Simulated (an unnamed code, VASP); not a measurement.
Ca3Ti in VASP and in the unnamed code

```
Ca Ti
1.0
     4.57558    0.00000    0.00000
     0.00000    4.57558    0.00000
     0.00000    0.00000    4.52855
Ca Ti
3 1
Direct
  0.00000 0.50000 0.50000
  0.50000 0.00000 0.50000
  0.50000 0.50000 0.00000
  0.00000 0.00000 0.00000
```

Alike in both runs: task relaxation of cell and atoms; functional PBE; k mesh 4 × 4 × 4; occupations gaussian, width 0.1 eV; no spin polarisation.

|  | VASP | unnamed code |
| --- | --- | --- |
| version | VASP 6.6.1 | unnamed code |
| potentials or method | VASP PAW PBE potentials, release 64 (Ca_sv, Ti_sv) | scalar-relativistic, plane waves, PAW |
| plane-wave cutoff (eV) | 600 | 420 |
| valence electrons in the cell | 42 | 42 |

```tsv
	VASP	unnamed code	unnamed code less VASP
gap on the k mesh at the Fermi level, each at its own relaxed structure (eV)	none	none	-
relaxed volume (Å³/atom)	33.49	33.29	-0.205
relaxed length of the cell vector where the two differ most in proportion (Å)	5.134	5.116	-0.0181
```

A gap of «none» marks a metal or a gap that the smearing closes.

Noted on VASP's run: the volume moved by over 15 %.

Time and hardware:

|  | VASP | unnamed code |
| --- | --- | --- |
| wall time | not given | 52 s |
| run on | 1 core | 1 thread |
| processor | virtual AMD Turin | AMD EPYC (Zen 3) |
| launch command | `mpirun -np 1 vasp_std > vasp.out` | `dft run input.yaml --threads 1 --pin off --max-ram 2560MiB --backend cpu --events-out ev --progress --plain --runs-dir out` |

Each time is that of a single run on a host shared with other jobs, which can slow it. The unnamed code's time covers its whole relaxation, of 7 steps. The unnamed code was a development build.
